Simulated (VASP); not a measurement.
# CoH4 (R-3m) in VASP: further runs

Runs on CoH4. Level: PBE. Tasks: single point, relaxation of cell and atoms.

All numbers are computed with VASP 6.6.1; they aren't measurements. Logs are shortened: lines on timing, memory, paths and dates and some standing lists are left out, and cuts for length are marked.

### 1 The cell of the first run

Symmetry: R-3m, No. 166, trigonal system. Conventional cell: a = 2.561 Å, b = 2.561 Å, c = 14.670 Å, α = 90.00°, β = 90.00°, γ = 120.00°. Within 2.0 Å of Co (site symmetry -3m) lie 8 H at 1.53 to 1.75 Å. Within 2.1 Å of H (site symmetry 3m) lie 3 H at 1.59 Å and 3 Co at 1.75 Å. H (site symmetry 3m) has 1 Co at 1.53 Å and 3 H at 1.59 Å within 2.0 Å.

### 2 Single point, PBE

The input, INCAR:

```
SYSTEM = CoH4
PREC = Accurate ; ENCUT = 520
EDIFF = 1E-6 ; ISMEAR = 0
SIGMA = 0.1 ; LREAL = .FALSE.
LASPH = .TRUE. ; NELM = 80
ALGO = Normal ; ISIF = 2
LWAVE = .FALSE. ; LCHARG = .FALSE.
GGA = PE ; NBANDS = 14
```

The input, KPOINTS:

```
Automatic mesh
0
G
  12 12 12
  0 0 0
```

The input, POSCAR:

```
CoH4
1.0
    1.2807291594      0.7394293249      4.8900202383
   -1.2807291594      0.7394293249      4.8900202383
    0.0000000000     -1.4788586498      4.8900202383
Co H
1 4
Direct
    0.0000000000      0.0000000000      0.0000000000
    0.6025678695      0.6025678695      0.6025678695
    0.1040561817      0.1040561817      0.1040561817
    0.8959438183      0.8959438183      0.8959438183
    0.3974321305      0.3974321305      0.3974321305
```

Potentials or basis: VASP PAW PBE potentials, release 64 (Co, H).

Launch:

```
$ cat potpaw_PBE.64/Co/POTCAR potpaw_PBE.64/H/POTCAR > POTCAR
$ mpirun -np 1 vasp_std > vasp.out
```

OUTCAR:

```text
SYSTEM = CoH4
   PREC = Accurate
   ENCUT = 520
   EDIFF = 1E-6
   ISMEAR = 0
   LREAL = .FALSE.
   LASPH = .TRUE.
   NELM = 80
   ISIF = 2
   GGA = PE

 ion  position               nearest neighbor table
   1  0.000  0.000  0.000-   3 1.53   4 1.53   2 1.75   5 1.75   2 1.75   2 1.75   5 1.75   5 1.75

   2  0.603  0.603  0.603-   1 1.75   1 1.75   1 1.75
   3  0.104  0.104  0.104-   1 1.53
   4  0.896  0.896  0.896-   1 1.53
   5  0.397  0.397  0.397-   1 1.75   1 1.75   1 1.75

  LATTYP: Found a trigonal (rhomboedric) cell.
 ALAT       =     5.1087494397
 COS(alpha) =     0.8743057576

  Lattice vectors:

 A1 = (   1.2807291594,   0.7394293249,   4.8900202383)
 A2 = (  -1.2807291594,   0.7394293249,   4.8900202383)
 A3 = (   0.0000000000,  -1.4788586498,   4.8900202383)

Analysis of symmetry for initial positions (statically):
=====================================================================
 Subroutine PRICEL returns:
 Original cell was already a primitive cell.

 Routine SETGRP: Setting up the symmetry group for a
 trigonal (rhombohedral) supercell.

 Subroutine GETGRP returns: Found 12 space group operations
 (whereof 12 operations were pure point group operations)
 out of a pool of 12 trial point group operations.

The static configuration has the point symmetry D_3d.

Analysis of symmetry for dynamics (positions and initial velocities):
=====================================================================
 Subroutine PRICEL returns:
 Original cell was already a primitive cell.

 Routine SETGRP: Setting up the symmetry group for a
 trigonal (rhombohedral) supercell.

 Subroutine GETGRP returns: Found 12 space group operations
 (whereof 12 operations were pure point group operations)
 out of a pool of 12 trial point group operations.

The dynamic configuration has the point symmetry D_3d.

 Subroutine INISYM returns: Found 12 space group operations
 (whereof 12 operations are pure point group operations),
 and found     1 'primitive' translations

----------------------------------------------------------------------------------------

                                     Primitive cell

  volume of cell :      27.7854

  direct lattice vectors                    reciprocal lattice vectors
     1.280729159  0.739429325  4.890020238     0.390402605  0.225399049  0.068166044
    -1.280729159  0.739429325  4.890020238    -0.390402605  0.225399049  0.068166044
     0.000000000 -1.478858650  4.890020238     0.000000000 -0.450798098  0.068166044

  length of vectors
     5.108749440  5.108749440  5.108749440     0.455922729  0.455922729  0.455922729
[... 99 lines left out ...]
   NUPDOWN=      -1.0000    fix difference up-down
   EMIN   =  10.00;   EMAX   =-10.00  energy-range for DOS
   EFERMI =   0.00;   METHOD = LEGACY
   ISMEAR =     0;   SIGMA  =   0.10  broadening in eV -4-tet -1-fermi 0-gaus
   EFERMI_NEDOS =   21; number of points for ismear=-14 and -15
   IALGO  =     38    algorithm
   IMIX   =      4    mixing-type and parameters
     AMIX     =   0.40;   BMIX     =  1.00
     AMIX_MAG =   1.60;   BMIX_MAG =  1.00
  volume/ion in A,a.u.               =       5.56        37.50
  Fermi-wavevector in a.u.,A,eV,Ry     =   1.270917  2.401686 21.976552  1.615231
  Thomas-Fermi vector in A             =   2.403879
   LORBIT       =      0    0 simple, 1 ext, 2 COOP (PROOUT), +10 PAW based schemes
   GGA     = PE    functional components
   LHFCALC =     F    Hartree Fock is set to
   AEXX    =    0.0000 exact exchange contribution
   IVDW    =     0    specifies the selected vdW correction
   LEPSILON=     F    determine dielectric tensor
   LRPA    =     F    only Hartree local field effects (RPA)
 non-spin polarized calculation
 Gauss-broadening in eV      SIGMA  =   0.10
  energy-cutoff  :      520.00
  volume of cell :       27.79
 maximum number of plane-waves:       761
 NGX is ok and might be reduce to    40
   NGX = 19   NGY = 19   NGZ = 19

 number of electron      13.0000002 magnetization

 Free energy of the ion-electron system (eV)
  ---------------------------------------------------
  ext. energy  EPLUGINS =         0.00000000
  ---------------------------------------------------
  free energy    TOTEN  =       -19.12788892 eV

  energy without entropy =      -19.11702700  energy(sigma->0) =      -19.12245796

 E-fermi :   3.0597     XC(G=0): -10.6023

 val. band max:        3.0594884487   @ k =  -0.3333   0.3333   0.2500
 cond. band min:       3.0697450752   @ k =  -0.4167   0.2500   0.1667
 fundamental gap:      0.0102566265
 Fermi energy:         3.0596869192

 k-point     1 :       0.0000    0.0000    0.0000
  band No.  band energies     occupation
      1      -7.8822      2.00000
      2      -3.7459      2.00000
      3      -1.3899      2.00000
      4       1.4231      2.00000
      5       1.4231      2.00000
      6       2.7091      2.00000
      7       2.7091      2.00000
      8       5.4175      0.00000
      9      11.3429      0.00000
     10      17.6068      0.00000
     11      20.9880      0.00000
     12      21.6084      0.00000
     13      25.1938      0.00000
     14      25.6310      0.00000
[... 377 lines left out ...]
      1      -2.6524      2.00000
      2      -1.5315      2.00000
      3      -0.7163      2.00000
      4       0.5101      2.00000
      5       1.9534      2.00000
      6       2.7218      2.00000
      7       4.0097      0.00000
      8       5.2066      0.00000
      9       7.4897      0.00000
     10      12.5869      0.00000
     11      12.6212      0.00000
     12      13.6868      0.00000
     13      14.9352      0.00000
     14      21.7025      0.00000

 [... further k-points ...]
[... 5 lines left out ...]
  --------------------------------------------------------------------------------------
  -------------------------------------------------------------------------------------
  Total       -0.0974317     -0.0974317     -0.0344523      0.0000000      0.0000000      0.0000000
  in kB       -5.6181724     -5.6181724     -1.9866114      0.0000000      0.0000000      0.0000000
  external PRESSURE =      -4.4076521 kB  Pullay stress =       0.0000000 kB

 VOLUME and BASIS-vectors are now :
 -----------------------------------------------------------------------------
  energy-cutoff  :      520.00
  volume of cell :       27.79
      direct lattice vectors                 reciprocal lattice vectors
     1.280729159  0.739429325  4.890020238     0.390402605  0.225399049  0.068166044
    -1.280729159  0.739429325  4.890020238    -0.390402605  0.225399049  0.068166044
     0.000000000 -1.478858650  4.890020238     0.000000000 -0.450798098  0.068166044

 POSITION                                       TOTAL-FORCE (eV/Angst)
 -----------------------------------------------------------------------------------
      0.00000      0.00000      0.00000        -0.000000      0.000000      0.000000
      0.00000      0.00000      8.83971         0.000000     -0.000000     -0.014708
      0.00000      0.00000      1.52651         0.000000      0.000000     -0.001575
      0.00000      0.00000     13.14355         0.000000     -0.000000      0.001575
      0.00000      0.00000      5.83035         0.000000      0.000000      0.014708
 -----------------------------------------------------------------------------------
    total drift:                               -0.000000     -0.000000     -0.000000

  FREE ENERGIE OF THE ION-ELECTRON SYSTEM (eV)
  ---------------------------------------------------
  free  energy   TOTEN  =       -19.1278889207 eV

  energy  without entropy=      -19.1170270009  energy(sigma->0) =      -19.12245796
```

OSZICAR:

```text
N       E                     dE             d eps       ncg     rms          rms(c)
DAV:   1     0.424031623420E+02    0.42403E+02   -0.54680E+03  5324   0.921E+02
DAV:   2    -0.190181739428E+02   -0.61421E+02   -0.55242E+02  5802   0.187E+02
DAV:   3    -0.215605709291E+02   -0.25424E+01   -0.25246E+01  6432   0.441E+01
DAV:   4    -0.215886391316E+02   -0.28068E-01   -0.28062E-01  6838   0.428E+00
DAV:   5    -0.215891856079E+02   -0.54648E-03   -0.54647E-03  6522   0.549E-01    0.164E+01
DAV:   6    -0.240561336369E+02   -0.24669E+01   -0.60568E+01  6240   0.999E+01    0.180E+01
DAV:   7    -0.193552632613E+02    0.47009E+01   -0.31792E+01  6360   0.693E+01    0.401E+00
DAV:   8    -0.191642127638E+02    0.19105E+00   -0.42392E-01  6516   0.804E+00    0.164E+00
DAV:   9    -0.191282690104E+02    0.35944E-01   -0.18177E-01  7138   0.476E+00    0.524E-01
DAV:  10    -0.191277706192E+02    0.49839E-03   -0.20233E-02  6470   0.177E+00    0.209E-01
DAV:  11    -0.191278374707E+02   -0.66852E-04   -0.28857E-03  6340   0.690E-01    0.995E-02
DAV:  12    -0.191278921903E+02   -0.54720E-04   -0.27759E-04  5980   0.181E-01    0.233E-02
DAV:  13    -0.191278892572E+02    0.29330E-05   -0.21430E-05  7822   0.375E-02    0.807E-03
DAV:  14    -0.191278889207E+02    0.33656E-06   -0.27406E-06  4264   0.176E-02
   1 F= -.19127889E+02 E0= -.19122458E+02  d E =-.108619E-01
```

It took 6.2 min on 1 thread of Intel Xeon 8259CL, shared host; peak memory 0.28 GiB.

What came out:

```yaml
Free_energy: -19.1279 eV
Pressure: -0.4 GPa
Largest_force: 0.015 eV/Å
Band_gap_on_the_k_mesh: zero (an odd number of electrons rules out a gap without spin polarisation)
```

Forces in eV/Å, atoms in the order of the input:
```
Co   0.000  0.000  0.000
H    0.000  0.000 -0.015
H    0.000  0.000 -0.002
H    0.000  0.000  0.002
H    0.000  0.000  0.015
```

Levels at points of the mesh, in eV from the Fermi level:
| k point | band 4 | band 5 | band 6 | band 7 | band 8 | band 9 | band 10 | band 11 |
| --- | --- | --- | --- | --- | --- | --- | --- | --- |
| (0.00, 0.00, 0.00) | -1.64 | -1.64 | -0.35 | -0.35 | 2.36 | 8.28 | 14.55 | 17.93 |
| (0.50, 0.00, 0.00) | -2.87 | -0.77 | -0.16 | 0.18 | 2.06 | 4.80 | 9.62 | 10.81 |
| (0.50, 0.50, 0.00) | -2.95 | -1.44 | -0.76 | 0.18 | 2.19 | 5.34 | 9.14 | 10.65 |
| (0.50, 0.50, 0.50) | -1.64 | -1.64 | -0.35 | -0.35 | 4.12 | 7.17 | 13.95 | 14.73 |

Caveat: the run has no spin polarisation. Spin polarisation is off, so any magnetic state and its effect on volume and gap are missing.

### 3 Relaxation of cell and atoms, PBE, collinear spin, ferromagnetic start

This run uses another cell than the first one, of 8.29 Å³/atom.

The input, INCAR:

```
ALGO     = Normal         # electronic algorithm
EDIFF    = 1E-7           # SCF threshold, eV
EDIFFG   = -0.08          # ionic threshold
ENCUT    = 600            # plane-wave cutoff, eV
GGA      = PE             # functional
IBRION   = 2              # ionic algorithm
ISIF     = 3              # what is computed and relaxed
ISMEAR   = 0              # smearing method
ISPIN    = 2              # spin polarisation
LASPH    = T              # aspherical terms in the spheres
LCHARG   = F              # write CHGCAR
LMAXMIX  = 4              # l up to which the mixer works
LORBIT   = 11             # projections on sites
LREAL    = F              # projectors in reciprocal space
LWAVE    = F              # write WAVECAR
MAGMOM   = 3 0 0 0 0      # initial moments
NELM     = 150            # most SCF steps
NSW      = 36             # ionic steps
PREC     = Accurate       # precision mode
SIGMA    = 0.15           # smearing width, eV
```

The input, KPOINTS:

```
k-points
0
Gamma
  4 4 4
```

The input, POSCAR:

```
CoH4
1.0
    1.8033755000      1.0411793300      3.6811248300
   -1.8033755000      1.0411793300      3.6811248300
    0.0000000000     -2.0823586700      3.6811248300
Co H
1 4
Direct
    0.0000000000      0.0000000000      0.0000000000
    0.6000000000      0.6000000000      0.6000000000
    0.2000000000      0.2000000000      0.2000000000
    0.8000000000      0.8000000000      0.8000000000
    0.4000000000      0.4000000000      0.4000000000
```

Potentials or basis: VASP PAW PBE potentials, release 64 (Co, H).

Launch:

```
$ cat potpaw_PBE.64/Co/POTCAR potpaw_PBE.64/H/POTCAR > POTCAR
$ mpirun -np 1 vasp_std > vasp.out
```

Wall time 26 min (1 thread of Intel Xeon 8259CL, shared host); peak memory 0.27 GiB.

It converged, with:

- Free energy: -19.1599 eV
- Relaxed volume: 5.41 Å³/atom
- Relaxed cell: a = 4.970 Å, b = 4.970 Å, c = 4.970 Å, α = 29.91°, β = 29.91°, γ = 29.91°
- Space group after relaxing (to 0.1 Å): R-3m (No. 166)
- Energy gained by relaxing: 942.2 meV/atom
- Ionic steps: 29
- Pressure after relaxing: -0.8 GPa
- Largest force after relaxing: 0.070 eV/Å
- Net moment: 0.00 μB per cell
- Valence electrons inside the program's atomic spheres: Co 8.67; H 0.50, 0.53 (each value once)

Forces in eV/Å, atoms in the order of the input:
```
Co   0.000  0.000  0.000
H    0.000  0.000  0.038
H    0.000  0.000  0.070
H    0.000  0.000 -0.070
H    0.000  0.000 -0.038
```

Stress tensor (GPa, compression positive):
```
-1.95  0.00  0.00
 0.00 -1.95  0.00
 0.00  0.00  1.63
```

The path:
| step | energy change (eV) | largest force (eV/Å) | pressure (GPa) | volume (Å³) |
| --- | --- | --- | --- | --- |
| 1 | 0.0000 | 0.7602 | -28.72 | 41.47 |
| 2 | -1.7811 | 0.7829 | -31.95 | 33.17 |
| 3 | -1.3320 | 1.3101 | 143.46 | 15.01 |
| 4 | -3.1379 | 0.5437 | -22.16 | 25.95 |
| 5 | -3.4389 | 0.4078 | 19.86 | 19.86 |
| 6 | -3.5249 | 0.4373 | -1.67 | 21.97 |
| 7 | -3.5296 | 0.4332 | 1.52 | 21.58 |
| 8 | -3.6074 | 0.4278 | 2.76 | 21.54 |
| 9 | -3.7023 | 0.5149 | 9.48 | 21.30 |
| 10 | -3.7686 | 0.6065 | 4.53 | 21.96 |
| 11 | -3.9266 | 0.8827 | -6.85 | 23.97 |
| 12 | -4.0557 | 0.9121 | -18.37 | 28.26 |
| 13 | -4.0579 | 0.9307 | -15.63 | 26.75 |
| 14 | -4.0909 | 0.9056 | -15.64 | 26.96 |
| 15 | -4.1838 | 0.8008 | -15.34 | 27.57 |
| 16 | -4.3473 | 0.3991 | -12.98 | 28.77 |
| 17 | -3.9028 | 3.3161 | 3.86 | 31.12 |
| 18 | -4.3750 | 0.1349 | -10.09 | 29.12 |
| 19 | -4.4440 | 0.1985 | -8.02 | 28.70 |
| 20 | -4.5681 | 0.3985 | -0.74 | 27.53 |
| 21 | -4.4306 | 1.0212 | 22.87 | 25.11 |
| 22 | -4.5846 | 0.5667 | 4.37 | 26.92 |
| 23 | -4.6385 | 0.4764 | 1.84 | 27.02 |
| 24 | -4.6482 | 0.4394 | 0.56 | 27.08 |
| 25 | -4.6687 | 0.3429 | -0.39 | 27.18 |
| 26 | -4.7016 | 0.2134 | -3.28 | 27.46 |
| 27 | -4.7024 | 0.1989 | -3.78 | 27.51 |
| 28 | -4.7104 | 0.1488 | 0.14 | 26.90 |
| 29 | -4.7110 | 0.0700 | -0.76 | 27.03 |

Final structure:
```xyz
5
Lattice="1.2824 0.7404 4.7444 -1.2824 0.7404 4.7444 0.0000 -1.4808 4.7444" Properties=species:S:1:pos:R:3 pbc="T T T"
Co    0.0000    0.0000    0.0000
H     0.0000    0.0000    8.5424
H     0.0000    0.0000    1.5222
H     0.0000    0.0000   12.7111
H     0.0000    0.0000    5.6909
```

Levels at points of the mesh, in eV from the Fermi level:
Spin up:
```tsv
k point	band 4	band 5	band 6	band 7	band 8	band 9	band 10	band 11
(0.00, 0.00, 0.00)	-1.77	-1.77	-0.50	-0.50	2.34	8.51	14.27	18.49
(0.50, 0.00, 0.00)	-2.99	-0.91	-0.14	0.03	1.90	4.64	9.59	10.89
(0.50, 0.50, 0.00)	-3.08	-1.71	-0.90	0.04	2.03	5.24	9.06	10.64
(0.50, 0.50, 0.50)	-1.77	-1.77	-0.49	-0.49	4.25	7.57	14.22	14.53
```
Spin down:
| k point | band 5 | band 6 | band 7 | band 8 | band 9 | band 10 |
| --- | --- | --- | --- | --- | --- | --- |
| (0.00, 0.00, 0.00) | -1.77 | -0.50 | -0.50 | 2.34 | 8.51 | 14.27 |
| (0.50, 0.00, 0.00) | -0.91 | -0.14 | 0.04 | 1.90 | 4.64 | 9.59 |
| (0.50, 0.50, 0.00) | -1.71 | -0.90 | 0.04 | 2.03 | 5.24 | 9.06 |
| (0.50, 0.50, 0.50) | -1.77 | -0.49 | -0.49 | 4.25 | 7.58 | 14.22 |

Caveat: the k points lie up to 0.72 Å⁻¹ apart in the final cell; the volume moved by over 15 % at a fixed basis, so the end points are rough; the moments typed at the start vanished in this run; the relaxation stopped at a loose force limit of 0.08 eV/Å, so its end isn't a converged minimum.

### 4 Relaxation of cell and atoms, PBE

This run uses another cell than the first one, of 5.43 Å³/atom.

The input, INCAR:

```
SYSTEM = CoH4
PREC = Accurate ; ENCUT = 600
EDIFF = 1E-6 ; ISMEAR = 0
SIGMA = 0.1 ; LREAL = .FALSE.
LASPH = .TRUE. ; NELM = 60
ALGO = Normal ; ISIF = 3
LWAVE = .FALSE. ; LCHARG = .FALSE.
GGA = PE ; IBRION = 2
NSW = 100 ; EDIFFG = -0.01
```

The input, KPOINTS:

```
regular mesh
0
G
  12 12 12
  0 0 0
```

The input, POSCAR:

```
CoH4
1.0
    1.2822269294      0.7402940629      4.7642472243
   -1.2822269294      0.7402940629      4.7642472243
    0.0000000000     -1.4805881257      4.7642472243
Co H
1 4
Direct
    0.0000000000      0.0000000000      0.0000000000
    0.6018024326      0.6018024326      0.6018024326
    0.1069392542      0.1069392542      0.1069392542
    0.8930607458      0.8930607458      0.8930607458
    0.3981975674      0.3981975674      0.3981975674
```

Launch:

```
$ cat potpaw_PBE.64/Co/POTCAR potpaw_PBE.64/H/POTCAR > POTCAR
$ mpirun -np 1 vasp_std > vasp.out
```

It took 11 min on 1 thread of Intel Xeon 8259CL, shared host; peak memory 0.31 GiB.

The run converged. Its results:

```
Free energy                           : -19.1284 eV
Relaxed volume                        : 5.42 Å³/atom
Relaxed cell                          : a = 5.002 Å, b = 5.002 Å, c = 5.002 Å, α = 29.63°, β = 29.63°, γ = 29.63°
Space group after relaxing (to 0.1 Å) : R-3m (No. 166)
Energy gained by relaxing             : 0.2 meV/atom
Ionic steps                           : 5
Pressure after relaxing               : 0.1 GPa
Largest force after relaxing          : 0.010 eV/Å
Band gap on the k mesh                : zero (an odd number of electrons rules out a gap without spin polarisation)
```

Forces in eV/Å, atoms in the order of the input:
```
Co   0.000  0.000  0.000
H    0.000  0.000  0.010
H    0.000  0.000 -0.010
H    0.000  0.000  0.010
H    0.000  0.000 -0.010
```

Stress tensor (GPa, compression positive):
```
0.03 0.00 0.00
0.00 0.03 0.00
0.00 0.00 0.16
```

The path:
```tsv
step	energy change (eV)	largest force (eV/Å)	pressure (GPa)	volume (Å³)
1	0.0000	0.0509	-0.20	27.13
2	-0.0003	0.0416	0.07	27.11
3	-0.0008	0.0198	0.28	27.04
4	-0.0008	0.0202	0.33	27.02
5	-0.0009	0.0099	0.07	27.08
```

Final structure:
```yaml
crystal:
  lattice:
    - [1.27900, 0.73843, 4.77857]
    - [-1.27900, 0.73843, 4.77857]
    - [0.00000, -1.47686, 4.77857]
  atoms:
    - { symbol: Co, position: [0.00000, 0.00000, 0.00000] }
    - { symbol: H, position: [0.60092, 0.60092, 0.60092] }
    - { symbol: H, position: [0.10660, 0.10660, 0.10660] }
    - { symbol: H, position: [0.89340, 0.89340, 0.89340] }
    - { symbol: H, position: [0.39908, 0.39908, 0.39908] }
```

Levels at points of the mesh, in eV from the Fermi level:
| k point | band 5 | band 6 | band 7 | band 8 | band 9 | band 10 |
| --- | --- | --- | --- | --- | --- | --- |
| (0.00, 0.00, 0.00) | -1.65 | -0.36 | -0.36 | 2.36 | 8.51 | 14.51 |
| (0.50, 0.00, 0.00) | -0.78 | -0.09 | 0.18 | 2.03 | 4.77 | 9.65 |
| (0.50, 0.50, 0.00) | -1.60 | -0.77 | 0.18 | 2.17 | 5.37 | 9.13 |
| (0.50, 0.50, 0.50) | -1.65 | -0.36 | -0.36 | 4.20 | 7.50 | 14.31 |

Caveat: the run has no spin polarisation. Spin polarisation is off, so any magnetic state and its effect on volume and gap are missing.

The gap in the log of VASP goes by the Fermi energy; the results here count the filled bands.